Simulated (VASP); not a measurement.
Write the native input for VASP 6.6.1 that does the following.

```
Task                   : single point
Functional             : PBEsol
Potentials or basis    : VASP PAW PBE potentials, release 64 (Ga_d, P)
Cutoff                 : 500 eV
k mesh                 : 8 × 8 × 8
Occupations            : gaussian, width 0.02 eV
Spin                   : no spin polarisation
Dipole correction      : no
Further INCAR settings : ALGO = Normal; EDIFF = 1e-06; NBANDS = 16
```

The structure of GaP lies in POSCAR:

```
GaP
1.0
   -0.0125088975      2.7506220775      2.7561815875
    2.7538106200     -0.0136807550      2.7573534450
    2.7390670175      2.7370503325      0.0010628475
Ga P
1 1
Direct
    0.0001339327     -0.0179708284      0.0077625906
    0.7498660673      0.7679708284      0.7422374094
```

This cell differs from its parent crystal: atoms moved at random and the cell strained at random.

One way to write it, as run:

INCAR

```
PREC     = Accurate       # precision mode
ENCUT    = 500            # plane-wave cutoff, eV
EDIFF    = 1E-6           # SCF threshold, eV
ISMEAR   = 0              # smearing method
SIGMA    = 0.02           # smearing width, eV
LREAL    = F              # projectors in reciprocal space
LASPH    = T              # aspherical terms in the spheres
NELM     = 120            # most SCF steps
ALGO     = Normal         # electronic algorithm
ISIF     = 2              # what is computed and relaxed
LWAVE    = F              # write WAVECAR
LCHARG   = T              # write CHGCAR
GGA      = PS             # functional
LELF     = T              # ELF
LVHAR    = T            
NBANDS   = 16             # bands
GGA_COMPAT= F
```

KPOINTS

```
regular mesh
0
Gamma
  8 8 8
```

Potentials or basis: VASP PAW PBE potentials, release 64 (Ga_d, P).

The run is started by

```console
$ cat potpaw_PBE.64/Ga_d/POTCAR potpaw_PBE.64/P/POTCAR > POTCAR
$ mpirun -np 1 vasp_std > vasp.out
```

Results of the run:

```
Pressure               : -2.4 GPa
Largest force          : 1.003 eV/Å
Band gap on the k mesh : 0.98 eV, indirect (least direct gap 1.16 eV)
```

Caveat: the cell differs from its parent crystal (atoms moved at random and the cell strained at random); the PAW data sets were made with another functional, which shifts forces and pressure a little.

Wall time 2.7 min on 1 thread of AMD EPYC 7R13 (shared host), peak memory 0.25 GiB.
